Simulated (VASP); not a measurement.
# ZrCrSb3 (Pm-3m) in VASP: single point with PBE

Aim: the single point of ZrCrSb3 with PBE.

Program: VASP 6.6.1. These are calculated values, not measurements. Logs are shortened: lines on timing, memory, paths and dates and some standing lists are left out, and cuts for length are marked.

### Step 1. The cell of the first run

Symmetry: Pm-3m, No. 221, cubic system. Conventional cell: a = 5.519 Å, b = 5.519 Å, c = 5.519 Å, α = 90.00°, β = 90.00°, γ = 90.00°. Within 3.6 Å of Zr (site symmetry m-3m) lie 6 Sb at 2.76 Å. Cr (site symmetry m-3m) has 12 Sb at 3.90 Å and 8 Zr at 4.78 Å within 5.1 Å. Within 3.6 Å of Sb (site symmetry 4/mmm) lie 2 Zr at 2.76 Å.

### Step 2. Single point, PBE, collinear spin, ferromagnetic start

File INCAR:

```
ALGO = Normal
EDIFF = 1E-6
ENCUT = 520
GGA = PE
ISIF = 2
ISMEAR = 0
ISPIN = 2
LASPH = True
LCHARG = True
LELF = True
LMAXMIX = 4
LORBIT = 11
LREAL = False
LVHAR = True
LWAVE = False
MAGMOM = 0 5.27 0 0 0
NBANDS = 32
NELM = 150
PREC = Accurate
SIGMA = 0.1
```

File KPOINTS:

```
k-points
0
Gamma
  8 8 8
```

File POSCAR:

```
ZrCrSb3
1.0
    5.5193836884      0.0000000000      0.0000000000
    0.0000000000      5.5193836884      0.0000000000
    0.0000000000      0.0000000000      5.5193836884
Zr Cr Sb
1 1 3
Direct
    0.5000000000      0.5000000000      0.5000000000
    0.0000000000      0.0000000000      0.0000000000
    0.0000000000      0.5000000000      0.5000000000
    0.5000000000      0.0000000000      0.5000000000
    0.5000000000      0.5000000000      0.0000000000
```

Potentials or basis: VASP PAW PBE potentials, release 64 (Zr_sv, Cr_pv, Sb).

Started as:

```
> cat potpaw_PBE.64/Zr_sv/POTCAR potpaw_PBE.64/Cr_pv/POTCAR potpaw_PBE.64/Sb/POTCAR > POTCAR
> mpirun -np 1 vasp_std > vasp.out
```

OUTCAR:

```text
EDIFF = 1E-6
   ENCUT = 520
   GGA = PE
   ISIF = 2
   ISMEAR = 0
   ISPIN = 2
   LASPH = True
   LORBIT = 11
   LREAL = False
   NELM = 150
   PREC = Accurate

 ion  position               nearest neighbor table
   1  0.500  0.500  0.500-   3 2.76   4 2.76   5 2.76   5 2.76   4 2.76   3 2.76
   2  0.000  0.000  0.000-
   3  0.000  0.500  0.500-   1 2.76   1 2.76
   4  0.500  0.000  0.500-   1 2.76   1 2.76
   5  0.500  0.500  0.000-   1 2.76   1 2.76

  LATTYP: Found a simple cubic cell.
 ALAT       =     5.5193836884

  Lattice vectors:

 A1 = (   5.5193836884,   0.0000000000,   0.0000000000)
 A2 = (   0.0000000000,   5.5193836884,   0.0000000000)
 A3 = (   0.0000000000,   0.0000000000,   5.5193836884)

Analysis of symmetry for initial positions (statically):
=====================================================================
 Subroutine PRICEL returns:
 Original cell was already a primitive cell.

 Routine SETGRP: Setting up the symmetry group for a
 simple cubic supercell.

 Subroutine GETGRP returns: Found 48 space group operations
 (whereof 48 operations were pure point group operations)
 out of a pool of 48 trial point group operations.

The static configuration has the point symmetry O_h .

Analysis of symmetry for dynamics (positions and initial velocities):
=====================================================================
 Subroutine PRICEL returns:
 Original cell was already a primitive cell.

 Routine SETGRP: Setting up the symmetry group for a
 simple cubic supercell.

 Subroutine GETGRP returns: Found 48 space group operations
 (whereof 48 operations were pure point group operations)
 out of a pool of 48 trial point group operations.

The dynamic configuration has the point symmetry O_h .

Analysis of structural, dynamic, and magnetic symmetry:
=====================================================================
 Subroutine PRICEL returns:
 Original cell was already a primitive cell.

 Routine SETGRP: Setting up the symmetry group for a
 simple cubic supercell.

 Subroutine GETGRP returns: Found 48 space group operations
 (whereof 48 operations were pure point group operations)
 out of a pool of 48 trial point group operations.

The overall configuration has the point symmetry O_h .

 Subroutine INISYM returns: Found 48 space group operations
 (whereof 48 operations are pure point group operations),
 and found     1 'primitive' translations

----------------------------------------------------------------------------------------

                                     Primitive cell

  volume of cell :     168.1403

  direct lattice vectors                    reciprocal lattice vectors
     5.519383688  0.000000000  0.000000000     0.181179649  0.000000000  0.000000000
     0.000000000  5.519383688  0.000000000     0.000000000  0.181179649  0.000000000
     0.000000000  0.000000000  5.519383688     0.000000000  0.000000000  0.181179649

  length of vectors
     5.519383688  5.519383688  5.519383688     0.181179649  0.181179649  0.181179649

  position of ions in fractional coordinates (direct lattice)
     0.500000000  0.500000000  0.500000000
     0.000000000  0.000000000  0.000000000
     0.000000000  0.500000000  0.500000000
     0.500000000  0.000000000  0.500000000
     0.500000000  0.500000000  0.000000000

  ion indices of the primitive-cell ions
   primitive index   ion index
                 1           1
                 2           2
                 3           3
                 4           4
                 5           5

----------------------------------------------------------------------------------------

 KPOINTS: k-points

Automatic generation of k-mesh.
 Grid dimensions read from file:
 generate k-points for:    8    8    8

 Generating k-lattice:

  Cartesian coordinates                     Fractional coordinates (reciprocal lattice)
     0.022647456  0.000000000  0.000000000     0.125000000  0.000000000  0.000000000
     0.000000000  0.022647456  0.000000000     0.000000000  0.125000000  0.000000000
     0.000000000  0.000000000  0.022647456     0.000000000  0.000000000  0.125000000

  Length of vectors
     0.022647456  0.022647456  0.022647456

  Shift w.r.t. Gamma in fractional coordinates (k-lattice)
     0.000000000  0.000000000  0.000000000

 Subroutine IBZKPT returns following result:
 ===========================================

 Found     35 irreducible k-points:

 Following reciprocal coordinates:
            Coordinates               Weight
  0.000000  0.000000  0.000000      1.000000
  0.125000  0.000000  0.000000      6.000000
  0.250000  0.000000  0.000000      6.000000
  0.375000  0.000000  0.000000      6.000000
  0.500000  0.000000  0.000000      3.000000
  0.125000  0.125000  0.000000     12.000000
[... 16 lines left out ...]
  0.375000  0.375000  0.125000     24.000000
  0.500000  0.375000  0.125000     24.000000
 [... further k-points ...]
   k-points           NKPTS =     35   k-points in BZ     NKDIM =     35   number of bands    NBANDS=     32
   number of dos      NEDOS =    301   number of ions     NIONS =      5
   total plane-waves  NPLWV =  74088
   dimension x,y,z NGX =    42 NGY =   42 NGZ =   42
   dimension x,y,z NGXF=    84 NGYF=   84 NGZF=   84
   ions per type =               1   1   3
   NGX,Y,Z   is equivalent  to a cutoff of  12.65, 12.65, 12.65 a.u.
   NGXF,Y,Z  is equivalent  to a cutoff of  25.30, 25.30, 25.30 a.u.
 SYSTEM =  unknown system
   PREC   = accura    normal or accurate (medium, high low for compatibility)
   ISTART =      0    job   : 0-new  1-cont  2-samecut
   ICHARG =      2    charge: 1-file 2-atom 10-const
   ISPIN  =      2    spin polarized calculation?
   LNONCOLLINEAR =      F non collinear calculations
   LSORBIT =      F    spin-orbit coupling
   LASPH  =      T    aspherical Exc in radial PAW
   ENCUT  =  520.0 eV  38.22 Ry    6.18 a.u.  10.26 10.26 10.26*2*pi/ulx,y,z
   NELM   =    150;   NELMIN=  2; NELMDL= -5     # of ELM steps
   EDIFF  = 0.1E-05   stopping-criterion for ELM
   LREAL  =      F    real-space projection
   EDIFFG = 0.1E-04   stopping-criterion for IOM
   NSW    =      0    number of steps for IOM
   IBRION =     -1    ionic relax: 0-MD 1-quasi-New 2-CG
   NFREE  =      0    steps in history (QN), initial steepest desc. (CG)
   ISIF   =      2    stress and relaxation
   ISYM   =      2    0-nonsym 1-usesym 2-fastsym
   POTIM  = 0.5000    time-step for ionic-motion
   TEBEG  =    0.0;   TEEND  =   0.0 temperature during run
   PSTRESS=    0.0 pullay stress
   NELECT =      39.0000    total number of electrons
   NUPDOWN=      -1.0000    fix difference up-down
   EMIN   =  10.00;   EMAX   =-10.00  energy-range for DOS
   EFERMI =   0.00;   METHOD = LEGACY
   ISMEAR =     0;   SIGMA  =   0.10  broadening in eV -4-tet -1-fermi 0-gaus
   EFERMI_NEDOS =   21; number of points for ismear=-14 and -15
   IALGO  =     38    algorithm
   IMIX   =      4    mixing-type and parameters
     AMIX     =   0.40;   BMIX     =  1.00
     AMIX_MAG =   1.60;   BMIX_MAG =  1.00
  volume/ion in A,a.u.               =      33.63       226.93
  Fermi-wavevector in a.u.,A,eV,Ry     =   1.005864  1.900807 13.765853  1.011762
  Thomas-Fermi vector in A             =   2.138570
   LORBIT       =     11    0 simple, 1 ext, 2 COOP (PROOUT), +10 PAW based schemes
   GGA     = PE    functional components
   LHFCALC =     F    Hartree Fock is set to
   AEXX    =    0.0000 exact exchange contribution
   IVDW    =     0    specifies the selected vdW correction
   LEPSILON=     F    determine dielectric tensor
   LRPA    =     F    only Hartree local field effects (RPA)
 spin polarized calculation
 Gauss-broadening in eV      SIGMA  =   0.10
  energy-cutoff  :      520.00
  volume of cell :      168.14
 maximum number of plane-waves:      4632
 NGX is ok and might be reduce to    42

 number of electron      39.0000020 magnetization       4.8186094

 Free energy of the ion-electron system (eV)
  ---------------------------------------------------
  ext. energy  EPLUGINS =         0.00000000
  ---------------------------------------------------
  free energy    TOTEN  =       -27.30410655 eV

  energy without entropy =      -27.28324232  energy(sigma->0) =      -27.29367444

 E-fermi :   4.7910     XC(G=0):  -8.8531

 val. band max:        4.7853482855   @ k =   0.1250   0.1250   0.0000
 cond. band min:       4.7943087360   @ k =   0.3750   0.3750   0.2500
 fundamental gap:      0.0089604504
 Fermi energy:         4.7910371977

 spin component 1

 k-point     1 :       0.0000    0.0000    0.0000
  band No.  band energies     occupation
      1     -43.9591      1.00000
      2     -38.7686      1.00000
      3     -38.7686      1.00000
      4     -38.7686      1.00000
      5     -22.1183      1.00000
      6     -22.1183      1.00000
[... 805 lines left out ...]
     30       8.6966      0.00000
     31       9.5803      0.00000

 [... further k-points ...]

 spin component 2

 k-point     1 :       0.0000    0.0000    0.0000
  band No.  band energies     occupation
      1     -43.9228      1.00000
      2     -34.5608      1.00000
      3     -34.5608      1.00000
      4     -34.5608      1.00000
      5     -22.0758      1.00000
      6     -22.0758      1.00000
[... 805 lines left out ...]
     30       9.6674      0.00000
     31      10.2349      0.00000

 [... further k-points ...]

 [bands above 31 left out]

------------------------ aborting loop because EDIFF is reached ----------------------------------------

  FORCE on cell =-STRESS in cart. coord.  units (eV):
  Direction    XX          YY          ZZ          XY          YZ          ZX
  --------------------------------------------------------------------------------------
  -------------------------------------------------------------------------------------
  Total       -0.0989760     -0.0989760     -0.0989760     -0.0000000     -0.0000000     -0.0000000
  in kB       -0.9431243     -0.9431243     -0.9431243     -0.0000000     -0.0000000     -0.0000000
  external PRESSURE =      -0.9431243 kB  Pullay stress =       0.0000000 kB

 VOLUME and BASIS-vectors are now :
 -----------------------------------------------------------------------------
  energy-cutoff  :      520.00
  volume of cell :      168.14
      direct lattice vectors                 reciprocal lattice vectors
     5.519383688  0.000000000  0.000000000     0.181179649  0.000000000  0.000000000
     0.000000000  5.519383688  0.000000000     0.000000000  0.181179649  0.000000000
     0.000000000  0.000000000  5.519383688     0.000000000  0.000000000  0.181179649

 POSITION                                       TOTAL-FORCE (eV/Angst)
 -----------------------------------------------------------------------------------
      2.75969      2.75969      2.75969         0.000000      0.000000      0.000000
      0.00000      0.00000      0.00000         0.000000      0.000000      0.000000
      0.00000      2.75969      2.75969         0.000000      0.000000      0.000000
      2.75969      0.00000      2.75969         0.000000      0.000000      0.000000
      2.75969      2.75969      0.00000         0.000000      0.000000      0.000000
 -----------------------------------------------------------------------------------
    total drift:                                0.000000     -0.000000     -0.000000

  FREE ENERGIE OF THE ION-ELECTRON SYSTEM (eV)
  ---------------------------------------------------
  free  energy   TOTEN  =       -27.3041065533 eV

  energy  without entropy=      -27.2832423244  energy(sigma->0) =      -27.29367444

 total charge

# of ion       s       p       d       tot
------------------------------------------
    1        2.185   6.001   1.766   9.951
    2        0.162   6.011   4.217  10.390
    3        1.200   1.195   0.022   2.418
    4        1.200   1.195   0.022   2.418
    5        1.200   1.195   0.022   2.418
--------------------------------------------------
tot          5.948  15.598   6.049  27.594

 magnetization (x)

# of ion       s       p       d       tot
------------------------------------------
    1        0.002   0.003   0.053   0.058
    2        0.105   0.014   4.155   4.274
    3        0.004  -0.044   0.001  -0.039
    4        0.004  -0.044   0.001  -0.039
    5        0.004  -0.044   0.001  -0.039
--------------------------------------------------
tot          0.119  -0.114   4.211   4.217
```

Run time: 7.9 min. Hardware: 1 thread of Intel Xeon Platinum 8259CL at 2.50GHz (Skylake/Cascade Lake), shared host; peak memory 0.51 GiB.

What came out:

- Free energy: -27.3041 eV
- Pressure: -0.1 GPa
- Net moment: 4.82 μB per cell
- Site moments: Zr +0.06; Cr +4.27; Sb -0.04 μB
- Valence electrons inside the program's atomic spheres: Zr 9.95; Cr 10.39; Sb 2.42

Levels at points of the mesh, in eV from the Fermi level:
Spin up:
```
           k point  band 19  band 20  band 21  band 22  band 23  band 24  band 25  band 26
(0.00, 0.00, 0.00)    -0.67     0.11     0.11     0.11     0.46     0.46     0.46     1.10
(0.50, 0.00, 0.00)    -0.75    -0.58    -0.58     0.21     0.42     1.09     1.09     2.11
(0.50, 0.50, 0.00)    -0.79    -0.78    -0.74    -0.43    -0.43     0.55     1.99     2.64
(0.50, 0.50, 0.50)    -0.75    -0.75    -0.74    -0.74     1.93     1.93     1.93     2.23
```
Spin down:
```
           k point  band 15  band 16  band 17  band 18  band 19  band 20
(0.00, 0.00, 0.00)    -0.01    -0.01     0.36     0.36     0.36     0.84
(0.50, 0.00, 0.00)    -1.93    -1.84    -0.86     0.45     0.80     0.80
(0.50, 0.50, 0.00)    -1.88    -1.13    -1.12    -1.12     1.61     1.76
(0.50, 0.50, 0.50)    -2.40    -2.40     0.55     1.81     1.81     1.81
```

Caveat: spin-orbit coupling is left out, which moves the levels of the heavy elements; a cell with one magnetic atom can't hold antiferromagnetic order, which such compounds often take.
